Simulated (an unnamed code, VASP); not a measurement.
**MgSi: VASP beside the unnamed code**

The input INCAR:

```
ALGO = Normal ; EDIFF = 1E-6
ENCUT = 520 ; GGA = PS
ISIF = 2 ; ISMEAR = -1
LASPH = T ; LCHARG = F
LREAL = F ; LWAVE = F
NBANDS = 14 ; NELM = 100
PREC = Accurate ; SIGMA = 0.05
```

File KPOINTS:

```
k-points
0
Gamma
  9 9 6
```

Contents of POSCAR:

```
MgSi
1.0
    1.5222841622     -5.4974191357      0.0000000000
    1.5222841622      5.4974191357      0.0000000000
    0.0000000000      0.0000000000      4.3972921550
Si Mg
2 2
Direct
    0.5706380000      0.4293620000      0.7500000000
    0.4293620000      0.5706380000      0.2500000000
    0.1683810000      0.8316190000      0.2500000000
    0.8316190000      0.1683810000      0.7500000000
```

Contents of input.yaml:

```yaml
crystal:
  lattice:
    - [1.5222841622, -5.4974191357, 0.0]
    - [1.5222841622, 5.4974191357, 0.0]
    - [0.0, 0.0, 4.397292155]
  atoms:
    - { symbol: Si, position: [0.570638, 0.429362, 0.75] }
    - { symbol: Si, position: [0.429362, 0.570638, 0.25] }
    - { symbol: Mg, position: [0.168381, 0.831619, 0.25] }
    - { symbol: Mg, position: [0.831619, 0.168381, 0.75] }
kpoints:
  mp_grid: { grid: [9, 9, 6] }
scf:
  occupations: { method: fermi_dirac, width: 0.05 }
hamiltonian:
  xc: pbesol
  pseudopotentials: { kind: all_electron, lapw: { basis_error: 0.001 } }
output:
  forces: true
  stress: true
  eigenvalues: true
```

Change from the starting cell: volume scaled by 1.04.

Alike in both runs: task single point; functional PBEsol; k mesh 9 × 9 × 6; occupations fermi-dirac, width 0.05 eV; no spin polarisation.

```csv
,VASP,unnamed code
version,VASP 6.6.1,unnamed code
potentials or method,"VASP PAW PBE potentials, release 64 (Si, Mg), cutoff 520 eV","all-electron LAPW, scalar-relativistic"
```

VASP gave:

* gap on the k mesh at the Fermi level (eV): none
* pressure (GPa): -3.5
* traceless stress, the component that is largest in VASP (GPa): 0.44
* rms of the force components (eV/Å): 0.102

Q: Estimate the unnamed code's values.

A: gap on the k mesh at the Fermi level (eV): none; pressure (GPa): -3.5; traceless stress, the component that is largest in VASP (GPa): 0.43; rms of the force components (eV/Å): 0.102.

VASP's potentials were made for PBE, not for PBEsol. Atom by atom the forces differ by 0.001 eV/Å (rms over components). A gap of «none» marks a metal or a gap that the smearing closes. The unnamed code ran all-electron here, and VASP with PAW potentials.

Cost of the runs:

- unnamed code: 12 s of wall time on 2 threads of an Arm Neoverse V2, started by `dft run input.yaml --threads 2 --pin off --max-ram 8192MiB --backend cpu --events-out ev --progress --plain --runs-dir out`.

Each run was timed once on a host shared with other jobs, which can slow it. A time includes anything else that the run computed. The unnamed code was a development build.
